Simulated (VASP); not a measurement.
Set up this calculation in VASP 6.6.1, as the native input.

```
Task                      : relaxation of the atoms
Functional                : PBE
Potentials or basis       : VASP PAW PBE potentials, release 64 (Al)
Cutoff                    : 520 eV
k mesh                    : 3 × 3 × 1
Occupations               : gaussian, width 0.15 eV
Spin                      : no spin polarisation
Dipole correction         : no
Atoms held fixed (from 0) : [0, 1, 2, 3]
Further INCAR settings    : LREAL = Auto; ALGO = Normal; EDIFF = 1e-06; IBRION = 2; EDIFFG = -0.03; NSW = 80
```

The structure of Al lies in POSCAR:

```
Al
1.0
    5.7275650000      0.0000000000      0.0000000000
    0.0000000000      5.7275650000      0.0000000000
    0.0000000000      0.0000000000     19.0750000000
Al
17
Selective dynamics
Direct
    0.2500000000      0.2500000000      0.0524246000  F F F
    0.7500000000      0.2500000000      0.0524246000  F F F
    0.2500000000      0.7500000000      0.0524246000  F F F
    0.7500000000      0.7500000000      0.0524246000  F F F
    0.0000000000      0.0000000000      0.1585845000  T T T
    0.5000000000      0.0000000000      0.1585845000  T T T
    0.0000000000      0.5000000000      0.1585845000  T T T
    0.5000000000      0.5000000000      0.1585845000  T T T
    0.2500000000      0.2500000000      0.2647444000  T T T
    0.7500000000      0.2500000000      0.2647444000  T T T
    0.2500000000      0.7500000000      0.2647444000  T T T
    0.7500000000      0.7500000000      0.2647444000  T T T
    0.0000000000      0.0000000000      0.3709043000  T T T
    0.5000000000      0.0000000000      0.3709043000  T T T
    0.0000000000      0.5000000000      0.3709043000  T T T
    0.5000000000      0.5000000000      0.3709043000  T T T
    0.4930179000      0.7383856000      0.4788991000  T T T
```

The input as run:

INCAR

```
PREC     = Accurate       # precision mode
ENCUT    = 520            # plane-wave cutoff, eV
EDIFF    = 1E-6           # SCF threshold, eV
ISMEAR   = 0              # smearing method
SIGMA    = 0.15           # smearing width, eV
LREAL    = Auto         
LASPH    = T              # aspherical terms in the spheres
NELM     = 100            # most SCF steps
ALGO     = Normal         # electronic algorithm
ISIF     = 2              # what is computed and relaxed
LWAVE    = F              # write WAVECAR
LCHARG   = F              # write CHGCAR
GGA      = PE             # functional
IBRION   = 2              # ionic algorithm
NSW      = 80             # ionic steps
EDIFFG   = -0.03          # ionic threshold
```

KPOINTS

```
regular mesh
0
Gamma
  3 3 1
```

Potentials or basis: VASP PAW PBE potentials, release 64 (Al).

Launch:

```bash
$ cat potpaw_PBE.64/Al/POTCAR > POTCAR
$ mpirun -np 1 vasp_std > vasp.out
```

Results of the run:

| Item | Value |
| --- | --- |
| Energy gained by relaxing | 44.5 meV/atom |
| Ionic steps | 46 |
| Band gap on the k mesh | zero (an odd number of electrons rules out a gap without spin polarisation) |

Caveat: the k points lie up to 0.37 Å⁻¹ apart, too coarse for converged energies and pressures of a metal; there is no dipole correction, which matters where the two faces differ.

Run time: 93 min on 1 thread of Intel Xeon 8259CL, on a shared host, peak memory 0.75 GiB.
